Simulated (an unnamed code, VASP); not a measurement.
CaS in VASP and in the unnamed code

```xyz
2
Lattice="-0.0139 2.7753 2.7753 2.7753 -0.0139 2.7753 2.7753 2.7753 -0.0139" Properties=species:S:1:pos:R:3 pbc="T T T"
Ca    0.0000    0.0000    0.0000
S     2.7683    2.7683    2.7683
```

Change from the starting cell: equal xy, yz and zx engineering shears of -0.5 %.

Alike in both runs: task relaxation of the atoms; functional LDA; k mesh 6 × 6 × 6; no spin polarisation.

|  | VASP | unnamed code |
| --- | --- | --- |
| version | VASP 6.6.1 | unnamed code |
| potentials or method | VASP PAW LDA potentials, release 64 (Ca_sv, S) | PAW with the unnamed code's default frozen-core files, scalar-relativistic |
| plane-wave cutoff (eV) | 450 | 420 |
| occupations | gaussian, width 0.01 eV | fixed |
| valence electrons in the cell | 16 | 16 |

The unnamed code gave:

| Item | Value |
| --- | --- |
| gap on the k mesh at the Fermi level, each at its own relaxed structure (eV) | 1.95 |

**Question.** Which values does VASP return?

**Answer.** gap on the k mesh at the Fermi level, each at its own relaxed structure (eV): 1.93.

LDA's correlation is that of Perdew and Zunger in VASP and of Perdew and Wang (1992) in the unnamed code.

Time and hardware:

|  | VASP | unnamed code |
| --- | --- | --- |
| wall time | not given | 2 s |
| run on | 1 core | 1 thread |
| processor | Intel Xeon Platinum 8488C (Sapphire Rapids) | Arm Neoverse V1 |
| launch command | `mpirun -np 1 vasp_std > vasp.out` | `dft run input.yaml --threads 1 --pin off --max-ram 3072MiB --backend cpu --events-out ev --progress --plain --runs-dir out` |

Each run was timed once on a host shared with other jobs, which can slow it. The unnamed code's time covers its whole relaxation. The unnamed code was a development build.
